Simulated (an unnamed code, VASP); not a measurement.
One calculation of Nb3Sn, two programs

```
Nb Sn
1.0
    -2.03152    2.03152    4.61060
     2.03152   -2.03152    4.61060
     2.03152    2.03152   -4.61060
Nb Sn
3 1
Direct
  0.50000 0.50000 0.00000
  0.25000 0.75000 0.50000
  0.75000 0.25000 0.50000
  0.00000 0.00000 0.00000
```

Alike in both runs: functional PBE; k mesh 6 × 6 × 6; occupations gaussian, width 0.1 eV; no spin polarisation.

The unnamed code relaxed the structure, and its values are those at the end. VASP's run is a single point on that final structure, the one shown.

```csv
,VASP,unnamed code
version,VASP 6.6.1,unnamed code
potentials or method,"VASP PAW PBE potentials, release 64 (Nb_sv, Sn_d)","scalar-relativistic, plane waves, PAW"
plane-wave cutoff (eV),520,420
valence electrons in the cell,53,53
```

```tsv
	VASP	unnamed code	unnamed code less VASP
gap on the k mesh at the Fermi level (eV)	none	none	-
pressure (GPa)	-0.4	-0.1	+0.25
```

A gap of «none» marks a metal or a gap that the smearing closes.

The k mesh is coarse, so the values compare programs but aren't converged.

Run times:

- unnamed code: 16 s of wall time on 1 thread of an Intel Xeon Platinum 8488C (Sapphire Rapids), started by `dft run input.yaml --threads 1 --pin off --max-ram 2560MiB --backend cpu --events-out ev --progress --plain --runs-dir out`.

Each run was timed once on a host shared with other jobs, which can slow it. The unnamed code's time covers its whole relaxation, of 5 steps. The unnamed code was a development build. These times show the scale of the cost.
